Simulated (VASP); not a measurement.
# SnO2: single point with PBEsol

Crystal: SnO2.

```xyz
3
Lattice="3.1939 0.0000 0.0000 -1.5970 2.7660 0.0000 0.0000 0.0000 4.9638" Properties=species:S:1:pos:R:3 pbc="T T T"
Sn    0.0000    0.0000    0.0000
O     1.5970    0.9220    3.9593
O     0.0000    1.8440    1.0046
```

```json
{
  "Program": "VASP 6.6.1",
  "Task": "single point",
  "Functional": "PBEsol",
  "Potentials or basis": "VASP PAW PBE potentials, release 64 (Sn_d, O)",
  "Cutoff": "520 eV",
  "k mesh": "12 × 12 × 6",
  "Occupations": "gaussian, width 0.02 eV",
  "Spin": "no spin polarisation"
}
```

```
Pressure               : 0.6 GPa
Largest force          : 0.051 eV/Å
Band gap on the k mesh : 2.23 eV (least direct gap 2.44 eV)
```

Forces in eV/Å, atoms in the order of the input:
```
Sn   0.000  0.000  0.000
O    0.000  0.000 -0.051
O    0.000  0.000  0.051
```

Stress tensor (GPa, compression positive):
```
0.78 0.00 0.00
0.00 0.78 0.00
0.00 0.00 0.28
```

Levels at points of the mesh, in eV from the valence-band top:
```
           k point  band 9  band 10  band 11  band 12  band 13  band 14  band 15  band 16  band 17  band 18
(0.00, 0.00, 0.00)   -1.26    -1.26    -0.80    -0.80    -0.22     2.23     5.91    11.26    11.41    11.41
(0.50, 0.00, 0.00)   -4.25    -3.07    -1.46    -0.39    -0.19     5.58     7.51    10.81    11.44    12.04
(0.00, 0.00, 0.50)   -1.29    -1.29    -1.15    -0.77    -0.77     3.29     5.66    11.37    11.37    11.37
(0.50, 0.00, 0.50)   -4.48    -3.01    -1.10    -0.48    -0.23     5.48     7.22    10.52    12.09    13.05
```

Run time: 77 s on 1 thread of AMD EPYC 7R32 (Zen 2) (shared host), peak memory 0.18 GiB.

Caveat: the PAW data sets were made with another functional, which shifts forces and pressure a little; spin-orbit coupling is left out, which moves the levels of the heavy elements. A k mesh can miss the band edges.
